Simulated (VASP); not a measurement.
# MgS (R3m) in VASP: further runs

MgS is run at these levels: LDA; tasks: relaxation of the atoms, single point.

Everything below comes from runs of VASP 6.6.1. Logs are shortened: lines on timing, memory, paths and dates and some standing lists are left out, and cuts for length are marked.

**1. The cell of the first run**

The structure is trigonal, space group R3m (No. 160). The conventional cell has a = 3.995 Å, b = 3.995 Å, c = 9.616 Å, α = 90.00°, β = 90.00°, γ = 120.00°. Within 3.2 Å of Mg (site symmetry 3m) lie 4 S at 2.42 to 2.44 Å. S (site symmetry 3m) has 4 Mg at 2.42 to 2.44 Å within 3.2 Å.

**2. Relaxation of the atoms, LDA (strained cell)**

Input file INCAR:

```
SYSTEM = MgS
ALGO = Normal
EDIFF = 1E-7
EDIFFG = -0.002
ENCUT = 520
GGA_COMPAT = .FALSE.
IBRION = 2
ISIF = 2
ISMEAR = 0
LASPH = .TRUE.
LCHARG = .FALSE.
LREAL = .FALSE.
LWAVE = .FALSE.
NELM = 120
NELMIN = 4
NSW = 60
PREC = Accurate
SIGMA = 0.02
```

Input file KPOINTS:

```
k-points
0
G
  6 6 6
  0 0 0
```

Input file POSCAR:

```
MgS
1.0
   -0.0326074153      2.7922913198      2.7922913198
    2.7922913198     -0.0326074153      2.7922913198
    2.7922913198      2.7922913198     -0.0326074153
Mg S
1 1
Direct
   -0.0010477647     -0.0010477647     -0.0010477647
    0.2510477647      0.2510477647      0.2510477647
```

Potentials or basis: VASP PAW LDA potentials, release 64 (Mg, S).

Started as:

```sh
cat potpaw_LDA.64/Mg/POTCAR potpaw_LDA.64/S/POTCAR > POTCAR
mpirun -np 1 vasp_std > vasp.out
```

OUTCAR:

```text
SYSTEM = MgS
   EDIFF = 1E-7
   EDIFFG = -0.002
   ENCUT = 520
   IBRION = 2
   ISIF = 2
   ISMEAR = 0
   LASPH = .TRUE.
   LREAL = .FALSE.
   NELM = 120
   NELMIN = 4
   NSW = 60
   PREC = Accurate

 ion  position               nearest neighbor table
   1  0.999  0.999  0.999-   2 2.42   2 2.44   2 2.44   2 2.44
   2  0.251  0.251  0.251-   1 2.42   1 2.44   1 2.44   1 2.44

  LATTYP: Found a trigonal (rhomboedric) cell.
 ALAT       =     3.9490308777
 COS(alpha) =     0.4882890514

  Lattice vectors:

 A1 = (  -0.0326074153,   2.7922913198,   2.7922913198)
 A2 = (   2.7922913198,  -0.0326074153,   2.7922913198)
 A3 = (   2.7922913198,   2.7922913198,  -0.0326074153)

Analysis of symmetry for initial positions (statically):
=====================================================================
 Subroutine PRICEL returns:
 Original cell was already a primitive cell.

 Routine SETGRP: Setting up the symmetry group for a
 trigonal (rhombohedral) supercell.

 Subroutine GETGRP returns: Found  6 space group operations
 (whereof  6 operations were pure point group operations)
 out of a pool of 12 trial point group operations.

The static configuration has the point symmetry C_3v.

Analysis of symmetry for dynamics (positions and initial velocities):
=====================================================================
 Subroutine PRICEL returns:
 Original cell was already a primitive cell.

 Routine SETGRP: Setting up the symmetry group for a
 trigonal (rhombohedral) supercell.

 Subroutine GETGRP returns: Found  6 space group operations
 (whereof  6 operations were pure point group operations)
 out of a pool of 12 trial point group operations.

The dynamic configuration has the point symmetry C_3v.

 Subroutine INISYM returns: Found  6 space group operations
 (whereof  6 operations are pure point group operations),
 and found     1 'primitive' translations

----------------------------------------------------------------------------------------

                                     Primitive cell

  volume of cell :      44.3051

  direct lattice vectors                    reciprocal lattice vectors
    -0.032607415  2.792291320  2.792291320    -0.175957968  0.178037023  0.178037023
     2.792291320 -0.032607415  2.792291320     0.178037023 -0.175957968  0.178037023
     2.792291320  2.792291320 -0.032607415     0.178037023  0.178037023 -0.175957968

  length of vectors
     3.949030878  3.949030878  3.949030878     0.307173516  0.307173516  0.307173516

  position of ions in fractional coordinates (direct lattice)
     0.998952235  0.998952235  0.998952235
     0.251047765  0.251047765  0.251047765

  ion indices of the primitive-cell ions
   primitive index   ion index
                 1           1
                 2           2

----------------------------------------------------------------------------------------

 KPOINTS: k-points

Automatic generation of k-mesh.
 Grid dimensions read from file:
 generate k-points for:    6    6    6

 Generating k-lattice:

  Cartesian coordinates                     Fractional coordinates (reciprocal lattice)
    -0.029326328  0.029672837  0.029672837     0.166666667  0.000000000 -0.000000000
     0.029672837 -0.029326328  0.029672837     0.000000000  0.166666667 -0.000000000
     0.029672837  0.029672837 -0.029326328     0.000000000  0.000000000  0.166666667

  Length of vectors
     0.051195586  0.051195586  0.051195586

  Shift w.r.t. Gamma in fractional coordinates (k-lattice)
     0.000000000  0.000000000  0.000000000

 Subroutine IBZKPT returns following result:
 ===========================================

 Found     32 irreducible k-points:

 Following reciprocal coordinates:
            Coordinates               Weight
  0.000000  0.000000  0.000000      1.000000
  0.166667  0.000000 -0.000000      6.000000
  0.333333  0.000000  0.000000      6.000000
  0.500000 -0.000000 -0.000000      3.000000
  0.166667  0.166667 -0.000000      6.000000
  0.333333  0.166667  0.000000     12.000000
[... 16 lines left out ...]
  0.500000  0.500000  0.166667      6.000000
 -0.333333  0.500000  0.166667     12.000000
 [... further k-points ...]
   k-points           NKPTS =     32   k-points in BZ     NKDIM =     32   number of bands    NBANDS=      8
   number of dos      NEDOS =    301   number of ions     NIONS =      2
   total plane-waves  NPLWV =  27000
   dimension x,y,z NGX =    30 NGY =   30 NGZ =   30
   dimension x,y,z NGXF=    60 NGYF=   60 NGZF=   60
   ions per type =               1   1
   NGX,Y,Z   is equivalent  to a cutoff of  12.63, 12.63, 12.63 a.u.
   NGXF,Y,Z  is equivalent  to a cutoff of  25.26, 25.26, 25.26 a.u.
 SYSTEM =  MgS
   PREC   = accura    normal or accurate (medium, high low for compatibility)
   ISTART =      0    job   : 0-new  1-cont  2-samecut
   ICHARG =      2    charge: 1-file 2-atom 10-const
   ISPIN  =      1    spin polarized calculation?
   LNONCOLLINEAR =      F non collinear calculations
   LSORBIT =      F    spin-orbit coupling
   LASPH  =      T    aspherical Exc in radial PAW
   ENCUT  =  520.0 eV  38.22 Ry    6.18 a.u.   7.34  7.34  7.34*2*pi/ulx,y,z
   NELM   =    120;   NELMIN=  4; NELMDL= -5     # of ELM steps
   EDIFF  = 0.1E-06   stopping-criterion for ELM
   LREAL  =      F    real-space projection
   EDIFFG = -.2E-02   stopping-criterion for IOM
   NSW    =     60    number of steps for IOM
   IBRION =      2    ionic relax: 0-MD 1-quasi-New 2-CG
   NFREE  =      1    steps in history (QN), initial steepest desc. (CG)
   ISIF   =      2    stress and relaxation
   ISYM   =      2    0-nonsym 1-usesym 2-fastsym
   POTIM  = 0.5000    time-step for ionic-motion
   TEBEG  =    0.0;   TEEND  =   0.0 temperature during run
   PSTRESS=    0.0 pullay stress
   NELECT =       8.0000    total number of electrons
   NUPDOWN=      -1.0000    fix difference up-down
   EMIN   =  10.00;   EMAX   =-10.00  energy-range for DOS
   EFERMI =   0.00;   METHOD = LEGACY
   ISMEAR =     0;   SIGMA  =   0.02  broadening in eV -4-tet -1-fermi 0-gaus
   EFERMI_NEDOS =   21; number of points for ismear=-14 and -15
   IALGO  =     38    algorithm
   IMIX   =      4    mixing-type and parameters
     AMIX     =   0.40;   BMIX     =  1.00
     AMIX_MAG =   1.60;   BMIX_MAG =  1.00
  volume/ion in A,a.u.               =      22.15       149.49
  Fermi-wavevector in a.u.,A,eV,Ry     =   0.925310  1.748582 11.649279  0.856198
  Thomas-Fermi vector in A             =   2.051150
   LORBIT       =      0    0 simple, 1 ext, 2 COOP (PROOUT), +10 PAW based schemes
   GGA     = CA    functional components
   LHFCALC =     F    Hartree Fock is set to
   AEXX    =    0.0000 exact exchange contribution
   IVDW    =     0    specifies the selected vdW correction
   LEPSILON=     F    determine dielectric tensor
   LRPA    =     F    only Hartree local field effects (RPA)
 conjugate gradient relaxation of ions
 non-spin polarized calculation
 Gauss-broadening in eV      SIGMA  =   0.02
  energy-cutoff  :      520.00
  volume of cell :       44.31
 maximum number of plane-waves:      1235
 NGX is ok and might be reduce to    30

--------------------------------------- Ionic step        1  -------------------------------------------

 number of electron       8.0000001 magnetization

 Free energy of the ion-electron system (eV)
  ---------------------------------------------------
  ext. energy  EPLUGINS =         0.00000000
  ---------------------------------------------------
  free energy    TOTEN  =        -9.38897370 eV

  energy without entropy =       -9.38897370  energy(sigma->0) =       -9.38897370

------------------------ aborting loop because EDIFF is reached ----------------------------------------

  FORCE on cell =-STRESS in cart. coord.  units (eV):
  Direction    XX          YY          ZZ          XY          YZ          ZX
  --------------------------------------------------------------------------------------
  -------------------------------------------------------------------------------------
  Total       -0.2996404     -0.2996404     -0.2996404      0.0995948      0.0995948      0.0995948
  in kB      -10.8357189    -10.8357189    -10.8357189      3.6015872      3.6015872      3.6015872
  external PRESSURE =     -10.8357189 kB  Pullay stress =       0.0000000 kB
[... 57 lines left out ...]
  energy  without entropy=       -9.3889848492  energy(sigma->0) =       -9.38898485

--------------------------------------- Ionic step        3  -------------------------------------------

 number of electron       8.0000001 magnetization

 Free energy of the ion-electron system (eV)
  ---------------------------------------------------
  ext. energy  EPLUGINS =         0.00000000
  ---------------------------------------------------
  free energy    TOTEN  =        -9.38898739 eV

  energy without entropy =       -9.38898739  energy(sigma->0) =       -9.38898739

 E-fermi :   1.2262     XC(G=0):  -8.8523

 val. band max:        1.1177438474   @ k =   0.0000   0.0000   0.0000
 cond. band min:       4.3565064478   @ k =   0.0000   0.0000   0.0000
 fundamental gap:      3.2387626004
 Fermi energy:         1.2261703729

 k-point     1 :       0.0000    0.0000    0.0000
  band No.  band energies     occupation
      1     -10.2708      2.00000
      2       1.0137      2.00000
      3       1.0137      2.00000
      4       1.1177      2.00000
      5       4.3565      0.00000
      6       8.7974      0.00000
      7       8.7974      0.00000
      8       9.0375      0.00000
[... 243 lines left out ...]
 k-point    24 :      -0.3333    0.5000    0.1667
  band No.  band energies     occupation
      1      -9.2851      2.00000
      2      -1.5835      2.00000
      3      -0.6028      2.00000
      4      -0.2884      2.00000
      5       5.8277      0.00000
      6       7.7637      0.00000
      7      10.2624      0.00000
      8      10.4549      0.00000

 [... further k-points ...]
[... 5 lines left out ...]
  --------------------------------------------------------------------------------------
  -------------------------------------------------------------------------------------
  Total       -0.2996640     -0.2996640     -0.2996640      0.0913860      0.0913860      0.0913860
  in kB      -10.8365720    -10.8365720    -10.8365720      3.3047380      3.3047380      3.3047380
  external PRESSURE =     -10.8365720 kB  Pullay stress =       0.0000000 kB
[... 17 lines left out ...]
  FREE ENERGIE OF THE ION-ELECTRON SYSTEM (eV)
  ---------------------------------------------------
  free  energy   TOTEN  =        -9.3889873928 eV

  energy  without entropy=       -9.3889873928  energy(sigma->0) =       -9.38898739

 reached required accuracy - stopping structural energy minimisation
```

Wall time 21 s (1 thread of Intel Xeon 8481C, shared host); peak memory 0.15 GiB.

Results:

```
Free energy               : -9.3890 eV
Energy gained by relaxing : 0.0 meV/atom
Ionic steps               : 3
Pressure after relaxing   : -1.1 GPa
Band gap on the k mesh    : 3.24 eV
```

Final structure:
```
CELL_PARAMETERS angstrom
-0.03261 2.79229 2.79229
2.79229 -0.03261 2.79229
2.79229 2.79229 -0.03261
ATOMIC_POSITIONS crystal
Mg 0.99884 0.99884 0.99884
S 0.25116 0.25116 0.25116
```

Caveat: the cell differs from its parent crystal (strained cell). A k mesh can miss the band edges.

**3. Single point, LDA**

Input file INCAR:

```
PREC = Accurate
ENCUT = 600
EDIFF = 1E-6
ISMEAR = 0
SIGMA = 0.01
LREAL = F
LASPH = T
NELM = 120
ALGO = Normal
ISIF = 2
LWAVE = F
LCHARG = F
NBANDS = 11
GGA_COMPAT = F
```

Input file KPOINTS:

```
regular mesh
0
Gamma
  6 6 6
```

Input file POSCAR:

```
MgS
1.0
   -0.0342359094      2.7906628257      2.7906628257
    2.7906628257     -0.0342359094      2.7906628257
    2.7906628257      2.7906628257     -0.0342359094
Mg S
1 1
Direct
   -0.0012142761     -0.0012142761     -0.0012142761
    0.2512142761      0.2512142761      0.2512142761
```

Potentials or basis: VASP PAW LDA potentials, release 64 (Mg, S).

Started as:

```sh
cat potpaw_LDA.64/Mg/POTCAR potpaw_LDA.64/S/POTCAR > POTCAR
mpirun -np 1 vasp_std > vasp.out
```

It took 13 s on 1 thread of Intel Xeon 8481C, shared host; peak memory 0.16 GiB.

It converged, with:

```
Free energy            : -9.3894 eV
Pressure               : -1.0 GPa
Band gap on the k mesh : 3.24 eV
```

Stress tensor (GPa, compression positive):
```
-1.02  0.35  0.35
 0.35 -1.02  0.35
 0.35  0.35 -1.02
```

Levels at points of the mesh, in eV from the valence-band top:
```tsv
k point	band 2	band 3	band 4	band 5	band 6	band 7
(0.00, 0.00, 0.00)	-0.11	-0.11	0.00	3.24	7.67	7.67
(0.50, 0.00, 0.00)	-3.38	-0.42	-0.36	4.91	7.39	7.52
(0.50, 0.50, 0.00)	-3.03	-1.22	-1.11	3.56	5.39	11.03
(0.50, 0.50, 0.50)	-3.33	-0.48	-0.48	4.80	7.32	7.32
```
